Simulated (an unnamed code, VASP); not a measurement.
One calculation of NiO, two programs

```
Ni O
1.0
     0.00000    2.09131    2.09131
     2.09131    0.00000    2.09131
     4.18262    4.18262    0.00000
Ni O
2 2
Direct
  0.00000 0.00000 0.00000
  0.00000 0.00000 0.50000
  0.50000 0.50000 0.25000
  0.50000 0.50000 0.75000
```

Alike in both runs: task single point; functional PBEsol; k mesh 9 × 9 × 9; occupations gaussian, width 0.05 eV; collinear spin; Hubbard terms Ni d U = 7.5 eV.

```csv
,VASP,unnamed code
version,VASP 6.6.1,unnamed code
potentials or method,"VASP PAW PBE potentials, release 64 (Ni, O)","scalar-relativistic, plane waves, PAW"
plane-wave cutoff (eV),600,420
valence electrons in the cell,32,48
```

```csv
,VASP,unnamed code,unnamed code less VASP
gap on the k mesh at the Fermi level (eV),2.84,2.25,-0.590
least direct gap on the mesh (eV),2.84,2.25,-0.590
pressure (GPa),-10.2,3.9,+14.08
net moment per atom (μB),1.00,1.00,0.000
size of the moment on the site where the two differ most (μB),1.86,1.74,-0.120
```

VASP's potentials were made for PBE, not for PBEsol. Site moments also hang on the region over which each program counts them. The programs project onto different local orbitals, so the same U acts differently, and such runs can settle in different states. VASP's potentials hold 32 valence electrons a cell and the unnamed code's 48, so a difference there can come from the potentials and not from the codes.

Run times:

|  | VASP | unnamed code |
| --- | --- | --- |
| wall time | not given | 8.8 s |
| run on | 1 core | 2 threads |
| processor | virtual AMD Turin | Intel Xeon 6975P-C (Granite Rapids) |
| launch command | `mpirun -np 1 vasp_std > vasp.out` | `dft run input.yaml --threads 2 --pin off --max-ram 3072MiB --backend cpu --events-out ev --progress --plain --runs-dir out` |

Each time is that of a single run on a host shared with other jobs, which can slow it. A run may also have computed things that aren't shown. The unnamed code was a development build.
